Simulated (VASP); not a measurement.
Input of a VASP 6.6.1 run:

Contents of INCAR:

```
SYSTEM = RaTe
PREC = Accurate
ENCUT = 500
EDIFF = 1E-6
ISMEAR = 0
SIGMA = 0.05
LREAL = .FALSE.
LASPH = .TRUE.
NELM = 120
ALGO = Normal
ISIF = 2
LWAVE = .FALSE.
LCHARG = .TRUE.
GGA = PS
LELF = .TRUE.
LVHAR = .TRUE.
NBANDS = 15
GGA_COMPAT = .FALSE.
```

Contents of KPOINTS:

```
Automatic mesh
0
G
  6 6 6
  0 0 0
```

The input POSCAR:

```
RaTe
1.0
    0.0000000000      3.6343007912      3.6343007912
    3.6343007912      0.0000000000      3.6343007912
    3.6343007912      3.6343007912      0.0000000000
Ra Te
1 1
Direct
    0.5000000000      0.5000000000      0.5000000000
    0.0000000000      0.0000000000      0.0000000000
```

Potentials or basis: VASP PAW PBE potentials, release 64 (Ra_sv, Te).

Launch:

```console
$ cat potpaw_PBE.64/Ra_sv/POTCAR potpaw_PBE.64/Te/POTCAR > POTCAR
$ mpirun -np 1 vasp_std > vasp.out
```

(1) Estimate the pressure.

(2) Predict the band gap on the k mesh.

Answers

(1) -1.4 GPa.

(2) 1.80 eV (least direct gap 2.03 eV).

Caveat: the PAW data sets were made with another functional, which shifts forces and pressure a little; spin-orbit coupling is left out, which moves the levels of the heavy elements.

Time and hardware: the PBEsol single point behind this (2 atoms in its input) took 38 s on one MPI rank of Intel Xeon Platinum 8259CL (Skylake/Cascade Lake). The host was shared, so the time is rough.
